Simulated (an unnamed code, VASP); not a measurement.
**Ir in VASP and in the unnamed code**

```
Ir
1.0
     2.74486    0.00000    0.00000
    -1.37243    2.37712    0.00000
     0.00000    0.00000    4.44668
Ir
2
Direct
  0.27333 0.63667 0.20500
  0.72667 0.36333 0.79500
```

Alike in both runs: task single point; functional PBEsol; k mesh 16 × 16 × 9; occupations fermi-dirac, width 0.05 eV; no spin polarisation.

```csv
,VASP,unnamed code
version,VASP 6.6.1,unnamed code
potentials or method,"VASP PAW PBE potentials, release 64 (Ir)","PAW with the unnamed code's default frozen-core files, scalar-relativistic"
plane-wave cutoff (eV),520,420
valence electrons in the cell,18,34
```

The unnamed code gave:

* gap on the k mesh at the Fermi level (eV): none
* rms of the force components (eV/Å): 4.854

**Question.** What did VASP give for the same quantities?

**Answer.** gap on the k mesh at the Fermi level (eV): none; rms of the force components (eV/Å): 4.880.

VASP's potentials were made for PBE, not for PBEsol. Atom by atom the forces differ by 0.041 eV/Å (rms over components). A gap of «none» marks a metal or a gap that the smearing closes. The functional is the same, so the differences come from potentials, cutoffs and numerics. VASP's potentials hold 18 valence electrons a cell and the unnamed code's 34, so a difference there can come from the potentials and not from the codes.

Spin-orbit coupling is off throughout.

Time and hardware:

- unnamed code: 8.1 s of wall time on 1 thread of an AMD EPYC 9R45 (Zen 5), started by `dft run input.yaml --threads 1 --pin off --max-ram 2048MiB --backend cpu --events-out ev --progress --plain --runs-dir out`.

Each run was timed once on a host shared with other jobs, which can slow it. A run may also have computed things that aren't shown. The unnamed code was a development build. These times show the scale of the cost.
